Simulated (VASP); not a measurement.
# BN (P6_3/mmc) in VASP: electric field gradients with PBE

Aim: the electric field gradients of BN with PBE.

Program: VASP 6.6.1. These are calculated values, not measurements. Logs are shortened: lines on timing, memory, paths and dates and some standing lists are left out, and cuts for length are marked.

## (1) The cell of the first run

Symmetry: P6_3/mmc, No. 194, hexagonal system. The conventional cell has a = 2.498 Å, b = 2.498 Å, c = 6.636 Å, α = 90.00°, β = 90.00°, γ = 120.00°. B (site symmetry -6m2) has 3 N at 1.44 Å within 1.9 Å. N (site symmetry -6m2) has 3 B at 1.44 Å within 1.9 Å.

## (2) Electric field gradients, PBE

INCAR reads:

```
ALGO = Normal
EDIFF = 1E-8
ENCUT = 520
GGA = PE
GGA_COMPAT = False
ISIF = 2
ISMEAR = -4
LASPH = True
LCHARG = False
LEFG = True
LREAL = False
LWAVE = False
NBANDS = 16
NELM = 120
PREC = Accurate
SIGMA = 0.1
```

KPOINTS reads:

```
k-points
0
Gamma
  14 14 5
```

POSCAR reads:

```
BN
1.0
    2.4982400000      0.0000000000      0.0000000000
   -1.2491200000      2.1635393048      0.0000000000
    0.0000000000      0.0000000000      6.6357000000
B N
2 2
Direct
    0.3333333333      0.6666666667      0.2500000000
    0.6666666667      0.3333333333      0.7500000000
    0.3333333333      0.6666666667      0.7500000000
    0.6666666667      0.3333333333      0.2500000000
```

Potentials or basis: VASP PAW PBE potentials, release 64 (B, N).

On the command line:

```
cat potpaw_PBE.64/B/POTCAR potpaw_PBE.64/N/POTCAR > POTCAR
mpirun -np 1 vasp_std > vasp.out
```

OUTCAR:

```text
EDIFF = 1E-8
   ENCUT = 520
   GGA = PE
   ISIF = 2
   ISMEAR = -4
   LASPH = True
   LREAL = False
   NELM = 120
   PREC = Accurate

 ion  position               nearest neighbor table
   1  0.333  0.667  0.250-   4 1.44   4 1.44   4 1.44
   2  0.667  0.333  0.750-   3 1.44   3 1.44   3 1.44
   3  0.333  0.667  0.750-   2 1.44   2 1.44   2 1.44
   4  0.667  0.333  0.250-   1 1.44   1 1.44   1 1.44

  LATTYP: Found a hexagonal cell.
 ALAT       =     2.4982400000
 C/A-ratio  =     2.6561499296

  Lattice vectors:

 A1 = (   2.4982400000,   0.0000000000,   0.0000000000)
 A2 = (  -1.2491200000,   2.1635393048,   0.0000000000)
 A3 = (   0.0000000000,   0.0000000000,   6.6357000000)

Analysis of symmetry for initial positions (statically):
=====================================================================
 Subroutine PRICEL returns:
 Original cell was already a primitive cell.

 Routine SETGRP: Setting up the symmetry group for a
 hexagonal supercell.

 Subroutine GETGRP returns: Found 24 space group operations
 (whereof 12 operations were pure point group operations)
 out of a pool of 24 trial point group operations.

The static configuration has the point symmetry D_3d.
 The point group associated with its full space group is D_6h.

Analysis of symmetry for dynamics (positions and initial velocities):
=====================================================================
 Subroutine PRICEL returns:
 Original cell was already a primitive cell.

 Routine SETGRP: Setting up the symmetry group for a
 hexagonal supercell.

 Subroutine GETGRP returns: Found 24 space group operations
 (whereof 12 operations were pure point group operations)
 out of a pool of 24 trial point group operations.

The dynamic configuration has the point symmetry D_3d.
 The point group associated with its full space group is D_6h.

 Subroutine INISYM returns: Found 24 space group operations
 (whereof 12 operations are pure point group operations),
 and found     1 'primitive' translations

----------------------------------------------------------------------------------------

                                     Primitive cell

  volume of cell :      35.8662

  direct lattice vectors                    reciprocal lattice vectors
     2.498240000  0.000000000  0.000000000     0.400281798  0.231102804  0.000000000
    -1.249120000  2.163539305  0.000000000     0.000000000  0.462205608  0.000000000
     0.000000000  0.000000000  6.635700000     0.000000000  0.000000000  0.150700002

  length of vectors
     2.498240000  2.498240000  6.635700000     0.462205608  0.462205608  0.150700002

  position of ions in fractional coordinates (direct lattice)
     0.333333333  0.666666667  0.250000000
     0.666666667  0.333333333  0.750000000
     0.333333333  0.666666667  0.750000000
     0.666666667  0.333333333  0.250000000

  ion indices of the primitive-cell ions
   primitive index   ion index
                 1           1
                 2           2
                 3           3
                 4           4

----------------------------------------------------------------------------------------

 KPOINTS: k-points

Automatic generation of k-mesh.
 Grid dimensions read from file:
 generate k-points for:   14   14    5

 Generating k-lattice:

  Cartesian coordinates                     Fractional coordinates (reciprocal lattice)
     0.028591557  0.016507343  0.000000000     0.071428571 -0.000000000  0.000000000
     0.000000000  0.033014686  0.000000000     0.000000000  0.071428571  0.000000000
     0.000000000  0.000000000  0.030140000     0.000000000  0.000000000  0.200000000

  Length of vectors
     0.033014686  0.033014686  0.030140000

  Shift w.r.t. Gamma in fractional coordinates (k-lattice)
     0.000000000  0.000000000  0.000000000

[... 42 lines left out ...]
 SYSTEM =  unknown system
   PREC   = accura    normal or accurate (medium, high low for compatibility)
   ISTART =      0    job   : 0-new  1-cont  2-samecut
   ICHARG =      2    charge: 1-file 2-atom 10-const
   ISPIN  =      1    spin polarized calculation?
   LNONCOLLINEAR =      F non collinear calculations
   LSORBIT =      F    spin-orbit coupling
   LASPH  =      T    aspherical Exc in radial PAW
   ENCUT  =  520.0 eV  38.22 Ry    6.18 a.u.   4.65  4.65 12.34*2*pi/ulx,y,z
   NELM   =    120;   NELMIN=  2; NELMDL= -5     # of ELM steps
   EDIFF  = 0.1E-07   stopping-criterion for ELM
   LREAL  =      F    real-space projection
   EDIFFG = 0.1E-06   stopping-criterion for IOM
   NSW    =      0    number of steps for IOM
   IBRION =     -1    ionic relax: 0-MD 1-quasi-New 2-CG
   NFREE  =      0    steps in history (QN), initial steepest desc. (CG)
   ISIF   =      2    stress and relaxation
   ISYM   =      2    0-nonsym 1-usesym 2-fastsym
   POTIM  = 0.5000    time-step for ionic-motion
   TEBEG  =    0.0;   TEEND  =   0.0 temperature during run
   PSTRESS=    0.0 pullay stress
   NELECT =      16.0000    total number of electrons
   NUPDOWN=      -1.0000    fix difference up-down
   EMIN   =  10.00;   EMAX   =-10.00  energy-range for DOS
   EFERMI =   0.00;   METHOD = LEGACY
   ISMEAR =    -4;   SIGMA  =   0.10  broadening in eV -4-tet -1-fermi 0-gaus
   EFERMI_NEDOS =   21; number of points for ismear=-14 and -15
   IALGO  =     38    algorithm
   IMIX   =      4    mixing-type and parameters
     AMIX     =   0.40;   BMIX     =  1.00
     AMIX_MAG =   1.60;   BMIX_MAG =  1.00
  volume/ion in A,a.u.               =       8.97        60.51
  Fermi-wavevector in a.u.,A,eV,Ry     =   1.250891  2.363842 21.289433  1.564729
  Thomas-Fermi vector in A             =   2.384864
   LORBIT       =      0    0 simple, 1 ext, 2 COOP (PROOUT), +10 PAW based schemes
   GGA     = PE    functional components
   LHFCALC =     F    Hartree Fock is set to
   AEXX    =    0.0000 exact exchange contribution
   IVDW    =     0    specifies the selected vdW correction
   LEPSILON=     F    determine dielectric tensor
   LRPA    =     F    only Hartree local field effects (RPA)
 non-spin polarized calculation
 Fermi weights with tetrahedron method witout Bloechl corrections
  energy-cutoff  :      520.00
  volume of cell :       35.87
 maximum number of plane-waves:       985
 NGX is ok and might be reduce to    20

 number of electron      15.9999997 magnetization

 Free energy of the ion-electron system (eV)
  ---------------------------------------------------
  ext. energy  EPLUGINS =         0.00000000
  ---------------------------------------------------
  free energy    TOTEN  =       -35.14691119 eV

  energy without entropy =      -35.14691119  energy(sigma->0) =      -35.14691119

 E-fermi :   2.4244     XC(G=0): -10.0886

 val. band max:        2.3353994355   @ k =   0.3571   0.2857   0.0000
 cond. band min:       6.5951043171   @ k =   0.5000   0.0000   0.0000
 fundamental gap:      4.2597048817
 Fermi energy:         2.4244470831

 k-point     1 :       0.0000    0.0000    0.0000
  band No.  band energies     occupation
      1     -15.5316      2.00000
      2     -15.2363      2.00000
      3      -3.9420      2.00000
      4      -1.8138      2.00000
      5       0.9861      2.00000
      6       0.9861      2.00000
[... 433 lines left out ...]
      3      -5.8015      2.00000
      4      -5.6731      2.00000
      5      -4.6359      2.00000
      6      -4.5966      2.00000
[... 8 lines left out ...]
     15      19.1308      0.00000
     16      19.2741      0.00000

 [... further k-points ...]

------------------------ aborting loop because EDIFF is reached ----------------------------------------

  FORCE on cell =-STRESS in cart. coord.  units (eV):
  Direction    XX          YY          ZZ          XY          YZ          ZX
  --------------------------------------------------------------------------------------
  -------------------------------------------------------------------------------------
  Total        1.4091672      1.4091672      0.6367471     -0.0000000     -0.0000000      0.0000000
  in kB       62.9487963     62.9487963     28.4440788     -0.0000000     -0.0000000      0.0000000
  external PRESSURE =      51.4472238 kB  Pullay stress =       0.0000000 kB

 VOLUME and BASIS-vectors are now :
 -----------------------------------------------------------------------------
  energy-cutoff  :      520.00
  volume of cell :       35.87
      direct lattice vectors                 reciprocal lattice vectors
     2.498240000  0.000000000  0.000000000     0.400281798  0.231102804  0.000000000
    -1.249120000  2.163539305  0.000000000     0.000000000  0.462205608  0.000000000
     0.000000000  0.000000000  6.635700000     0.000000000  0.000000000  0.150700002

 POSITION                                       TOTAL-FORCE (eV/Angst)
 -----------------------------------------------------------------------------------
     -0.00000      1.44236      1.65892         0.000000     -0.000000      0.000000
      1.24912      0.72118      4.97677        -0.000000      0.000000      0.000000
     -0.00000      1.44236      4.97677        -0.000000      0.000000      0.000000
      1.24912      0.72118      1.65892        -0.000000     -0.000000      0.000000
 -----------------------------------------------------------------------------------
    total drift:                                0.000000     -0.000000      0.000000

  FREE ENERGIE OF THE ION-ELECTRON SYSTEM (eV)
  ---------------------------------------------------
  free  energy   TOTEN  =       -35.1469111950 eV

  energy  without entropy=      -35.1469111950  energy(sigma->0) =      -35.14691119

 Electric field gradients (V/A^2)
---------------------------------------------------------------------
 ion       V_xx      V_yy      V_zz      V_xy      V_xz      V_yz
---------------------------------------------------------------------
   1     -17.630   -17.630    35.260     0.000    -0.000     0.000
   2     -17.630   -17.630    35.260     0.000     0.000    -0.000
   3      -1.204    -1.205     2.409    -0.001     0.000    -0.000
   4      -1.204    -1.205     2.409    -0.001    -0.000     0.000
---------------------------------------------------------------------

 Electric field gradients after diagonalization (V/A^2)
 (convention: |V_zz| > |V_xx| > |V_yy|)
----------------------------------------------------------------------
 ion       V_xx      V_yy      V_zz     asymmetry (V_yy - V_xx)/ V_zz
----------------------------------------------------------------------
   1     -17.630   -17.630    35.260       0.000
   2     -17.630   -17.630    35.260       0.000
   3      -1.205    -1.204     2.409       0.001
   4      -1.205    -1.204     2.409       0.001
----------------------------------------------------------------------

           NMR quadrupolar parameters

 Cq : quadrupolar parameter    Cq=e*Q*V_zz/h
 eta: asymmetry parameters     (V_yy - V_xx)/ V_zz
 Q  : nuclear electric quadrupole moment in mb (millibarn)
----------------------------------------------------------------------
 ion       Cq(MHz)       eta       Q (mb)
----------------------------------------------------------------------
   1       0.085       0.000       1.000
   2       0.085       0.000       1.000
   3       0.006       0.001       1.000
   4       0.006       0.001       1.000
----------------------------------------------------------------------
```

Run time: 36 s. Hardware: 1 thread of Intel Xeon 8481C, shared host; peak memory 0.17 GiB.

What came out:

```
Free energy                             : -35.1469 eV
Pressure                                : 5.1 GPa
Band gap on the k mesh                  : 4.26 eV (least direct gap 4.70 eV)
Largest electric field gradient by atom : B +35.3; N +2.4 V/Å²
```

Stress tensor (GPa, compression positive):
```
6.29 0.00 0.00
0.00 6.29 0.00
0.00 0.00 2.84
```

Electric field gradients, principal values (V/Å²):
| atom | least | middle | greatest (by size) |
| --- | --- | --- | --- |
| 1 B | -17.630 | -17.630 | 35.260 |
| 2 B | -17.630 | -17.630 | 35.260 |
| 3 N | -1.204 | -1.205 | 2.409 |
| 4 N | -1.204 | -1.205 | 2.409 |

Caveat: the cell stands under pressure; without QUAD_EFG the Cq values of the log hold for a quadrupole moment of 1 mb, not for the nuclei; this functional lacks dispersion, which binds layers or chains, so the pressure and a relaxed spacing across them are unreliable. As with any semilocal functional, this PBE gap is likely too small.
